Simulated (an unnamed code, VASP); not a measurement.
**Two plane-wave programs on Y**

The input POSCAR:

```
Y
1.0
    5.6083282120      0.0000000000      0.0000000000
   -2.8041641060      4.8569547044      0.0000000000
    0.0000000000      0.0000000000      3.4983599897
Y
3
Direct
    0.0000000000      0.0000000000      0.0000000000
    0.3333333333      0.6666666667      0.5000000000
    0.6666666667      0.3333333333      0.5000000000
```

INCAR.step1

```
SYSTEM = Y
PREC = Accurate ; ENCUT = 550
ISMEAR = -1 ; SIGMA = 0.1
LREAL = .FALSE. ; LASPH = .TRUE.
NELM = 120 ; NBANDS = 24
GGA = PE ; ALGO = Normal
EDIFF = 1E-5 ; LWAVE = .TRUE.
LCHARG = .FALSE. ; GGA_COMPAT = .FALSE.
```

INCAR.step2

```
SYSTEM = Y
PREC = Accurate ; ENCUT = 550
EDIFF = 1E-6 ; ISMEAR = -1
SIGMA = 0.1 ; LREAL = .FALSE.
LASPH = .TRUE. ; NELM = 120
ALGO = Normal ; ISIF = 2
LWAVE = .FALSE. ; LCHARG = .FALSE.
METAGGA = R2SCAN ; LMIXTAU = .TRUE.
NBANDS = 24 ; ISTART = 1
GGA_COMPAT = .FALSE.
```

Contents of KPOINTS:

```
Automatic mesh
0
G
  7 7 10
  0 0 0
```

Input for the unnamed code:

```yaml
crystal:
  lattice:
    - [5.608328212, 0.0, 0.0]
    - [-2.804164106, 4.8569547044, 0.0]
    - [0.0, 0.0, 3.4983599897]
  atoms:
    - { symbol: "Y", position: [0.0, 0.0, 0.0] }
    - { symbol: "Y", position: [0.3333333333, 0.6666666667, 0.5] }
    - { symbol: "Y", position: [0.6666666667, 0.3333333333, 0.5] }
hamiltonian:
  xc: r2scan
  pseudopotentials:
    kind: paw
    paw:
      "Y": "pseudopotentials/Y.paw"
basis:
  ecutwfc: 500
  fft_grid_basis: typed
kpoints:
  mp_grid: { grid: [7, 7, 10], shift: [0, 0, 0] }
magnetization:
  spin_polarized: false
scf:
  occupations: { method: fermi_dirac, width: 0.1 }
  lower_state_search: "off"
output:
  stress: true
```

Alike in both runs: task single point; functional r2SCAN; k mesh 7 × 7 × 10; occupations fermi-dirac, width 0.1 eV; no spin polarisation.

|  | VASP | unnamed code |
| --- | --- | --- |
| version | VASP 6.6.1 | unnamed code |
| potentials or method | VASP PAW PBE potentials, release 64 (Y_sv) | plane waves (500 eV) with PAW, scalar-relativistic |
| plane-wave cutoff (eV) | 550 | 500 |
| valence electrons in the cell | 33 | 33 |

The unnamed code gave:

* pressure (GPa): 1.7
* traceless stress, the component that is largest in VASP (GPa): -0.06

Problem. Which values does VASP return?

Solution. Pressure (GPa): 1.8; traceless stress, the component that is largest in VASP (GPa): -0.05.

VASP's potentials were made for PBE, not for r2SCAN. With one functional, cell and mesh, what is left measures potentials, basis and numerics.

How long it took:

|  | unnamed code | VASP |
| --- | --- | --- |
| wall time | 21 s | not given |
| run on | 1 thread | 1 core |
| processor | Intel Xeon Platinum 8259CL (Skylake/Cascade Lake) | virtual AMD Turin |
| launch command | `dft run input.yaml --threads 1 --pin off --max-ram 3584MiB --backend cpu --events-out ev --progress --plain --runs-dir out` | `mpirun -np 1 vasp_std > vasp.out` |

Each run was timed once on a host shared with other jobs, which can slow it. A time includes anything else that the run computed. The unnamed code was a development build. These times show the scale of the cost.
